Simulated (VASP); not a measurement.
# Sn25O47 (a cell with a defect) in VASP: single point with PBEsol

Aim: the single point of Sn25O47 (a cell with a defect) with PBEsol.

Program: VASP 6.6.1. These are calculated values, not measurements. Logs are shortened: lines on timing, memory, paths and dates and some standing lists are left out, and cuts for length are marked.

## Step 1: The cell of the first run

The cell holds a defect, 72 atoms: a = 9.538 Å, b = 9.538 Å, c = 9.636 Å, α = 90.00°, β = 90.00°, γ = 90.00°.

## Step 2: Single point, PBEsol

Input file INCAR:

```
PREC = Accurate
ENCUT = 520
EDIFF = 1E-7
ISMEAR = -1
SIGMA = 0.05
LREAL = Auto
LASPH = T
NELM = 100
ALGO = Normal
ISIF = 2
LWAVE = F
LCHARG = F
GGA = PS
NBANDS = 358
NELECT = 630.0
ISYM = 0
NCORE = 4
```

Input file KPOINTS:

```
Automatic mesh
0
Gamma
  1 1 1
  0.25 0.25 0.25
```

Input file POSCAR:

```
Sn25O47
1.0
    9.5380920000      0.0000000000      0.0000000000
    0.0000000000      9.5380920000      0.0000000000
    0.0000000000      0.0000000000      9.6363030000
Sn O
25 47
Direct
    0.9959040000      0.0080270000      0.9999910000
    0.0093100000      0.9989040000      0.3301790000
    0.0097240000      0.9988480000      0.6698960000
    0.9967470000      0.5037190000      0.0000340000
    0.0073310000      0.4998540000      0.3272300000
    0.0076320000      0.4998410000      0.6730610000
    0.5013900000      0.9982430000      0.0002270000
    0.4823590000      0.9956460000      0.3237870000
    0.4825650000      0.9957770000      0.6764860000
    0.5025770000      0.5005510000      0.9996430000
    0.4868030000      0.5130490000      0.3256850000
    0.4887870000      0.5120110000      0.6730090000
    0.2501410000      0.2519120000      0.1643370000
    0.2500230000      0.2521270000      0.5001560000
    0.2504160000      0.2520920000      0.8357340000
    0.2453280000      0.7524210000      0.1625160000
    0.2438120000      0.7473340000      0.4998850000
    0.2459720000      0.7519540000      0.8371170000
    0.7491260000      0.2536140000      0.1646160000
    0.7161060000      0.1395710000      0.4996610000
    0.7492160000      0.2531400000      0.8357600000
    0.7501930000      0.7522150000      0.1658010000
    0.7524790000      0.7620030000      0.5004600000
    0.7507110000      0.7530240000      0.8345870000
    0.7261510000      0.4158910000      0.5010800000
    0.1474300000      0.1603100000      0.9999210000
    0.1566510000      0.1560660000      0.3334370000
    0.1565290000      0.1560300000      0.6667150000
    0.1492810000      0.6542150000      0.9998460000
    0.1492340000      0.6563010000      0.3321320000
    0.1495110000      0.6563090000      0.6676100000
    0.6513540000      0.1554570000      0.0002940000
    0.6400750000      0.1362160000      0.3025190000
    0.6398070000      0.1368800000      0.6968940000
    0.6578820000      0.6499810000      0.9999670000
    0.6510370000      0.6586860000      0.3383990000
    0.6508480000      0.6613320000      0.6628870000
    0.3517110000      0.3463140000      0.0002340000
    0.3515220000      0.3466070000      0.3346030000
    0.3510810000      0.3466770000      0.6656020000
    0.3444090000      0.8470390000      0.9998810000
    0.3456000000      0.8378210000      0.3347900000
    0.3459020000      0.8379000000      0.6649060000
    0.8447180000      0.3513570000      0.0001880000
    0.8441210000      0.3620550000      0.3254300000
    0.8449110000      0.3611560000      0.6750620000
    0.8420380000      0.8555970000      0.0003910000
    0.8492580000      0.8498430000      0.3334110000
    0.8500890000      0.8503820000      0.6667710000
    0.1002270000      0.4057060000      0.1631110000
    0.0982930000      0.4084920000      0.5000360000
    0.1006890000      0.4060630000      0.8371040000
    0.0967060000      0.9058560000      0.1628940000
    0.1022060000      0.9029140000      0.4998520000
    0.0970310000      0.9056100000      0.8372740000
    0.5959240000      0.4094660000      0.1705350000
    0.5959330000      0.4082170000      0.8302090000
    0.5860380000      0.8914870000      0.1656700000
    0.6131440000      0.9326670000      0.5000280000
    0.5866110000      0.8926390000      0.8349750000
    0.3901140000      0.0902800000      0.1600820000
    0.4048210000      0.0968580000      0.5000500000
    0.3903550000      0.0905460000      0.8400940000
    0.3971320000      0.6000680000      0.1604490000
    0.3966160000      0.5959420000      0.4995370000
    0.3979090000      0.5995400000      0.8381970000
    0.9057890000      0.1031270000      0.1709520000
    0.9173670000      0.0892000000      0.5000060000
    0.9055500000      0.1027240000      0.8291740000
    0.9065780000      0.6040600000      0.1670580000
    0.8849640000      0.5813130000      0.5004700000
    0.9066710000      0.6040450000      0.8330210000
```

Potentials or basis: VASP PAW PBE potentials, release 64 (Sn_d, O).

Run with:

```
$ cat potpaw_PBE.64/Sn_d/POTCAR potpaw_PBE.64/O/POTCAR > POTCAR
$ mpirun -np 4 vasp_std > vasp.out
```

OUTCAR:

```text
PREC = Accurate
   ENCUT = 520
   EDIFF = 1E-7
   ISMEAR = -1
   LREAL = Auto
   LASPH = T
   NELM = 100
   ISIF = 2
   GGA = PS
   NELECT = 630.0
   ISYM = 0

 ion  position               nearest neighbor table
   1  0.996  0.008  1.000-  26 2.05  47 2.07  69 2.07  67 2.07  53 2.08  55 2.08   3 3.18   2 3.19
                            21 3.68  19 3.68  13 3.71  15 3.72  24 3.73  22 3.74  16 3.75  18 3.76
   2  0.009  0.999  0.330-  53 2.02  68 2.05  27 2.06  54 2.07  67 2.08  48 2.09   1 3.19   3 3.27
                            20 3.51  16 3.63  17 3.67  13 3.70  14 3.71  23 3.71
   3  0.010  0.999  0.670-  55 2.02  68 2.05  28 2.05  54 2.07  49 2.08  69 2.08   1 3.18   2 3.27
                            20 3.51  18 3.64  17 3.66  15 3.70  14 3.71  23 3.71  24 3.76
   4  0.997  0.504  0.000-  29 2.04  44 2.05  72 2.06  70 2.06  52 2.08  50 2.08   6 3.15   5 3.15
                            22 3.70  16 3.70  24 3.70  18 3.70  19 3.71  21 3.71  13 3.76  15 3.76
   5  0.007  0.500  0.327-  30 2.02  50 2.02  45 2.04  51 2.07  70 2.07  71 2.18   4 3.15  25 3.26
                             6 3.33  13 3.66  17 3.66  16 3.67  14 3.70  19 3.75
   6  0.008  0.500  0.673-  31 2.02  52 2.02  46 2.04  51 2.07  72 2.07  71 2.18   4 3.15  25 3.26
                             5 3.33  15 3.66  17 3.66  18 3.67  14 3.70  21 3.75
   7  0.501  0.998  0.000-  60 2.05  58 2.06  61 2.07  63 2.07  32 2.07  41 2.08   8 3.12   9 3.12
                            24 3.70  22 3.70  16 3.73  18 3.73  21 3.74  19 3.75  13 3.75  15 3.76
   8  0.482  0.996  0.324-  42 1.99  61 2.02  33 2.03  58 2.07  62 2.09  59 2.19  20 3.12   7 3.12
                             9 3.40  16 3.59  13 3.64  17 3.70  14 3.71
   9  0.483  0.996  0.676-  43 1.99  63 2.02  34 2.02  60 2.07  62 2.09  59 2.19  20 3.12   7 3.12
[... 7 lines left out ...]
  13  0.250  0.252  0.164-  61 2.04  50 2.05  26 2.06  38 2.06  27 2.07  39 2.11  15 3.17  14 3.24
                             8 3.64   5 3.66   2 3.70  11 3.70   1 3.71  10 3.73   7 3.75   4 3.76
  14  0.250  0.252  0.500-  28 2.05  27 2.05  40 2.07  39 2.07  51 2.08  62 2.09  15 3.23  13 3.24
                             6 3.70   5 3.70   3 3.71   8 3.71   9 3.71   2 3.71  12 3.76  11 3.76
  15  0.250  0.252  0.836-  63 2.04  52 2.05  26 2.06  38 2.06  28 2.07  40 2.10  13 3.17  14 3.23
                             9 3.64   6 3.66   3 3.70  12 3.71   1 3.72  10 3.73   7 3.76   4 3.76
  16  0.245  0.752  0.163-  53 2.04  41 2.04  29 2.04  64 2.05  42 2.08  30 2.09  18 3.14  17 3.25
                             8 3.59  11 3.60   2 3.63   5 3.67   4 3.70   7 3.73   1 3.75
  17  0.244  0.747  0.500-  54 2.01  31 2.04  30 2.04  65 2.05  42 2.05  43 2.06  18 3.25  16 3.25
                            11 3.63  12 3.64   3 3.66   5 3.66   6 3.66   2 3.67   8 3.70   9 3.70
  18  0.246  0.752  0.837-  41 2.04  55 2.04  29 2.04  66 2.05  43 2.08  31 2.08  16 3.14  17 3.25
                             9 3.59  12 3.62   3 3.64   6 3.67   4 3.70   7 3.73   1 3.76
  19  0.749  0.254  0.165-  33 2.03  44 2.05  32 2.06  45 2.07  67 2.07  56 2.09  21 3.17  20 3.42
                            25 3.60   1 3.68  10 3.69   4 3.71   7 3.75   5 3.75
  20  0.716  0.140  0.500-  68 1.98  33 2.03  34 2.04  59 2.20  25 2.64   8 3.12   9 3.12  19 3.42
                            21 3.43   2 3.51   3 3.51  23 3.62
  21  0.749  0.253  0.836-  34 2.03  44 2.05  32 2.06  69 2.07  46 2.07  57 2.08  19 3.17  20 3.43
                            25 3.59   1 3.68  10 3.69   4 3.71   7 3.74   6 3.75
  22  0.750  0.752  0.166-  58 2.05  70 2.05  35 2.07  47 2.07  48 2.09  36 2.11  24 3.19  23 3.23
                             7 3.70   4 3.70  11 3.73  10 3.73   1 3.74
  23  0.752  0.762  0.500-  48 2.04  49 2.04  37 2.08  36 2.08  59 2.10  71 2.14  24 3.22  22 3.23
                            25 3.31  20 3.62   3 3.71   2 3.71
  24  0.751  0.753  0.835-  60 2.06  72 2.06  47 2.07  35 2.07  49 2.09  37 2.10  22 3.19  23 3.22
                             7 3.70   4 3.70   1 3.73  10 3.73  12 3.73   3 3.76
  25  0.726  0.416  0.501-  46 2.09  45 2.10  71 2.19  20 2.64  12 2.95  11 2.99   6 3.26   5 3.26
                            23 3.31  21 3.59  19 3.60
  26  0.147  0.160  1.000-   1 2.05  13 2.06  15 2.06
  27  0.157  0.156  0.333-  14 2.05   2 2.06  13 2.07
  28  0.157  0.156  0.667-   3 2.05  14 2.05  15 2.07
  29  0.149  0.654  1.000-  16 2.04   4 2.04  18 2.04
  30  0.149  0.656  0.332-   5 2.02  17 2.04  16 2.09
  31  0.150  0.656  0.668-   6 2.02  17 2.04  18 2.08
[... 25 lines left out ...]
  57  0.596  0.408  0.830-  10 2.06  12 2.08  21 2.08
  58  0.586  0.891  0.166-  22 2.05   7 2.06   8 2.07
  59  0.613  0.933  0.500-  23 2.10   8 2.19   9 2.19  20 2.20
  60  0.587  0.893  0.835-   7 2.05  24 2.06   9 2.07
  61  0.390  0.090  0.160-   8 2.02  13 2.04   7 2.07
  62  0.405  0.097  0.500-   8 2.09   9 2.09  14 2.09
  63  0.390  0.091  0.840-   9 2.02  15 2.04   7 2.07
  64  0.397  0.600  0.160-  11 1.99  16 2.05  10 2.08
  65  0.397  0.596  0.500-  11 2.04  12 2.05  17 2.05
  66  0.398  0.600  0.838-  12 2.00  18 2.05  10 2.08
  67  0.906  0.103  0.171-   1 2.07  19 2.07   2 2.08
  68  0.917  0.089  0.500-  20 1.98   2 2.05   3 2.05
  69  0.906  0.103  0.829-   1 2.07  21 2.07   3 2.08
  70  0.907  0.604  0.167-  22 2.05   4 2.06   5 2.07
[... 208 lines left out ...]
   NGXF,Y,Z  is equivalent  to a cutoff of  25.10, 25.10, 24.84 a.u.
 SYSTEM =  unknown system
   PREC   = accura    normal or accurate (medium, high low for compatibility)
   ISTART =      0    job   : 0-new  1-cont  2-samecut
   ICHARG =      2    charge: 1-file 2-atom 10-const
   ISPIN  =      1    spin polarized calculation?
   LNONCOLLINEAR =      F non collinear calculations
   LSORBIT =      F    spin-orbit coupling
   LASPH  =      T    aspherical Exc in radial PAW
   ENCUT  =  520.0 eV  38.22 Ry    6.18 a.u.  17.73 17.73 17.92*2*pi/ulx,y,z
   NELM   =    100;   NELMIN=  2; NELMDL= -5     # of ELM steps
   EDIFF  = 0.1E-06   stopping-criterion for ELM
   LREAL  =      T    real-space projection
   EDIFFG = 0.1E-05   stopping-criterion for IOM
   NSW    =      0    number of steps for IOM
   IBRION =     -1    ionic relax: 0-MD 1-quasi-New 2-CG
   NFREE  =      0    steps in history (QN), initial steepest desc. (CG)
   ISIF   =      2    stress and relaxation
   ISYM   =      0    0-nonsym 1-usesym 2-fastsym
   POTIM  = 0.5000    time-step for ionic-motion
   TEBEG  =    0.0;   TEEND  =   0.0 temperature during run
   PSTRESS=    0.0 pullay stress
   NELECT =     630.0000    total number of electrons
   NUPDOWN=      -1.0000    fix difference up-down
   EMIN   =  10.00;   EMAX   =-10.00  energy-range for DOS
   EFERMI =   0.00;   METHOD = LEGACY
   ISMEAR =    -1;   SIGMA  =   0.05  broadening in eV -4-tet -1-fermi 0-gaus
   EFERMI_NEDOS =   21; number of points for ismear=-14 and -15
   IALGO  =     38    algorithm
   IMIX   =      4    mixing-type and parameters
     AMIX     =   0.40;   BMIX     =  1.00
     AMIX_MAG =   1.60;   BMIX_MAG =  1.00
  volume/ion in A,a.u.               =      12.18        82.17
  Fermi-wavevector in a.u.,A,eV,Ry     =   1.466371  2.771039 29.255844  2.150244
  Thomas-Fermi vector in A             =   2.582116
   LORBIT       =      0    0 simple, 1 ext, 2 COOP (PROOUT), +10 PAW based schemes
   GGA     = PS    functional components
   LHFCALC =     F    Hartree Fock is set to
   AEXX    =    0.0000 exact exchange contribution
   IVDW    =     0    specifies the selected vdW correction
   LEPSILON=     F    determine dielectric tensor
   LRPA    =     F    only Hartree local field effects (RPA)
 non-spin polarized calculation
  energy-cutoff  :      520.00
  volume of cell :      876.66
 maximum number of plane-waves:     23594
 NGX is ok and might be reduce to    70

 number of electron     630.0000018 magnetization

 Free energy of the ion-electron system (eV)
  ---------------------------------------------------
  ext. energy  EPLUGINS =         0.00000000
  ---------------------------------------------------
  free energy    TOTEN  =      -484.37517262 eV

  energy without entropy =     -484.37247746  energy(sigma->0) =     -484.37382504

 E-fermi :   7.9271     XC(G=0): -11.4780

 val. band max:        7.6411773014   @ k =  -0.2500  -0.2500   0.2500
 cond. band min:       8.2030663475   @ k =  -0.2500  -0.2500   0.2500
 fundamental gap:      0.5618890461
 Fermi energy:         7.9271226636

 k-point     1 :       0.2500    0.2500    0.2500
  band No.  band energies     occupation
      1     -14.9342      2.00000
      2     -14.8774      2.00000
      3     -14.8383      2.00000
      4     -14.8313      2.00000
      5     -14.8178      2.00000
      6     -14.7759      2.00000
[... 1309 lines left out ...]
    326      10.9841      0.00000
    327      11.0184      0.00000
 [bands above 327 left out]

------------------------ aborting loop because EDIFF is reached ----------------------------------------

  FORCE on cell =-STRESS in cart. coord.  units (eV):
  Direction    XX          YY          ZZ          XY          YZ          ZX
  --------------------------------------------------------------------------------------
  -------------------------------------------------------------------------------------
  Total        1.9945237      2.2545181      8.5209338     -0.2964685      0.0359180      0.1483745
  in kB        3.6451576      4.1203191     15.5727142     -0.5418208      0.0656432      0.2711667
  external PRESSURE =       7.7793970 kB  Pullay stress =       0.0000000 kB

 VOLUME and BASIS-vectors are now :
 -----------------------------------------------------------------------------
  energy-cutoff  :      520.00
  volume of cell :      876.66
      direct lattice vectors                 reciprocal lattice vectors
     9.538092000  0.000000000  0.000000000     0.104842771  0.000000000  0.000000000
     0.000000000  9.538092000  0.000000000     0.000000000  0.104842771  0.000000000
     0.000000000  0.000000000  9.636303000     0.000000000  0.000000000  0.103774238

 POSITION                                       TOTAL-FORCE (eV/Angst)
 -----------------------------------------------------------------------------------
      9.49902      0.07656      9.63622         0.024873     -0.029579      0.003568
      0.08880      9.52764      3.18170         0.045255     -0.042459     -0.086210
      0.09275      9.52710      6.45532         0.046751     -0.037751      0.084580
      9.50706      4.80452      0.00033         0.002400      0.013172      0.011205
      0.06992      4.76765      3.15329         0.072477      0.028256     -0.031709
      0.07279      4.76753      6.48582         0.081610      0.035730      0.014288
[... 64 lines left out ...]
      8.44087      5.54462      4.82268        -0.082354     -0.005634      0.003020
      8.64791      5.76144      8.02724        -0.052850      0.031726     -0.028292
 -----------------------------------------------------------------------------------
    total drift:                               -0.015020      0.003832      0.023612

  FREE ENERGIE OF THE ION-ELECTRON SYSTEM (eV)
  ---------------------------------------------------
  free  energy   TOTEN  =      -484.3751726220 eV

  energy  without entropy=     -484.3724774575  energy(sigma->0) =     -484.37382504
```

Wall time 24 min (4 MPI ranks of Oxide Virtual Turin-like, shared host); peak memory 0.39 GiB.

Results:

* Free energy: -484.3752 eV
* Largest force: 0.170 eV/Å

Forces on the atoms (eV/Å):
```
Sn   0.025 -0.030  0.004
Sn   0.045 -0.042 -0.086
Sn   0.047 -0.038  0.085
Sn   0.002  0.013  0.011
Sn   0.072  0.028 -0.032
Sn   0.082  0.036  0.014
Sn  -0.021 -0.009  0.004
Sn  -0.096 -0.072 -0.021
Sn  -0.099 -0.072  0.015
Sn  -0.023  0.015  0.016
Sn  -0.012  0.006 -0.019
Sn  -0.063  0.015  0.065
Sn  -0.021  0.017 -0.029
Sn  -0.022  0.025 -0.008
Sn  -0.018  0.010  0.034
Sn  -0.022 -0.007 -0.006
Sn  -0.011 -0.001  0.001
Sn  -0.024  0.001  0.013
Sn   0.047  0.050 -0.089
Sn   0.005 -0.114  0.013
Sn   0.035  0.023  0.100
Sn   0.031  0.003 -0.040
Sn   0.037  0.019 -0.034
Sn   0.042  0.013  0.074
Sn   0.069  0.120 -0.053
O   -0.018 -0.012  0.003
O   -0.011 -0.012  0.028
O   -0.002 -0.003 -0.020
O   -0.006 -0.009 -0.003
O   -0.013 -0.021 -0.022
O   -0.026 -0.021  0.027
O   -0.016 -0.027  0.000
O    0.047  0.049  0.136
O    0.067  0.061 -0.129
O   -0.015 -0.015 -0.008
O   -0.004 -0.035  0.068
O   -0.042 -0.094 -0.082
O    0.029  0.020 -0.004
O    0.020 -0.007  0.024
O    0.043  0.017 -0.039
O    0.047  0.035 -0.004
O    0.039  0.022 -0.007
O    0.031  0.023  0.007
O   -0.003  0.000 -0.012
O   -0.074 -0.088  0.097
O   -0.060 -0.066 -0.077
O    0.007  0.020  0.000
O    0.001  0.015  0.015
O   -0.028 -0.009 -0.002
O    0.020 -0.011  0.010
O    0.000 -0.009  0.000
O    0.009 -0.028 -0.003
O    0.005 -0.005 -0.008
O   -0.046  0.040  0.004
O    0.005 -0.003  0.001
O    0.047 -0.062  0.032
O    0.055 -0.023 -0.074
O    0.023  0.002  0.024
O    0.012  0.058 -0.002
O    0.040 -0.022 -0.040
O    0.005  0.009  0.013
O    0.045  0.008 -0.002
O    0.000  0.004 -0.004
O   -0.002  0.007 -0.007
O    0.078 -0.051  0.031
O    0.003  0.002 -0.002
O   -0.062  0.040  0.031
O   -0.136  0.101  0.002
O   -0.052  0.035 -0.033
O   -0.034  0.024  0.024
O   -0.082 -0.006  0.003
O   -0.053  0.032 -0.028
```

Levels at points of the mesh, in eV from the Fermi level:
```csv
k point,band 313,band 314,band 315,band 316,band 317,band 318
"(0.25, 0.25, 0.25)",-2.26,-1.98,-0.29,0.29,0.91,1.56
```

Caveat: the cell carries a net charge on a neutralising background, which shifts energy and pressure; the cell is charged against a uniform background, so pressure and absolute levels hang on convention; the PAW data sets were made with another functional, which shifts forces and pressure a little; spin-orbit coupling is left out, which moves the levels of the heavy elements.
